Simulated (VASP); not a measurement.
## FePt: single point with r2SCAN

FePt:

```
Fe Pt
1.0
     3.05928    0.00000    0.00000
     0.00000    3.05928    0.00000
     0.00000    0.00000    3.05928
Fe Pt
1 1
Direct
  0.00000 0.00000 0.00000
  0.50000 0.50000 0.50000
```

```json
{"Program": "VASP 6.6.1", "Task": "single point", "Functional": "r2SCAN", "Potentials or basis": "VASP PAW PBE potentials, release 64 (Fe, Pt)", "Cutoff": "520 eV", "k mesh": "14 × 14 × 14", "Occupations": "gaussian, width 0.1 eV", "Spin": "collinear spin, ferromagnetic start", "Starting moments": "[3.0, 0.0] μB"}
```

- Pressure: -1.7 GPa
- Net moment: 3.64 μB per cell
- Site moments: Fe +3.30; Pt +0.31 μB
- Valence electrons inside the program's atomic spheres: Fe 6.91; Pt 9.37

Levels at points of the mesh, in eV from the Fermi level:
Spin up:
| k point | band 8 | band 9 | band 10 | band 11 | band 12 | band 13 | band 14 | band 15 |
| --- | --- | --- | --- | --- | --- | --- | --- | --- |
| (0.00, 0.00, 0.00) | -2.93 | -1.25 | -1.25 | -1.25 | 7.66 | 7.66 | 7.66 | 14.90 |
| (0.50, 0.00, 0.00) | -3.60 | -3.40 | -2.28 | -2.24 | -0.27 | 13.11 | 14.41 | 14.41 |
| (0.50, 0.50, 0.00) | -1.17 | -1.11 | -1.11 | -0.55 | -0.55 | 4.06 | 7.35 | 14.72 |
| (0.50, 0.50, 0.50) | -3.49 | -1.09 | -1.09 | 6.14 | 6.40 | 6.49 | 6.49 | 6.49 |
Spin down:
```tsv
k point	band 5	band 6	band 7	band 8	band 9	band 10
(0.00, 0.00, 0.00)	-2.66	-2.66	1.19	1.19	1.35	1.35
(0.50, 0.00, 0.00)	-3.30	-1.86	-0.42	-0.42	-0.28	0.03
(0.50, 0.50, 0.00)	-0.79	-0.51	-0.51	-0.49	1.44	1.68
(0.50, 0.50, 0.50)	-1.99	-1.99	-0.71	-0.71	2.10	2.10
```

Run time: 6.2 min on 1 thread of AMD EPYC 7R13 Processor (Zen 3), with other jobs on the host, peak memory 0.21 GiB.

Caveat: the PAW data sets were made with another functional, which shifts forces and pressure a little; spin-orbit coupling is left out, which moves the levels of the heavy elements.
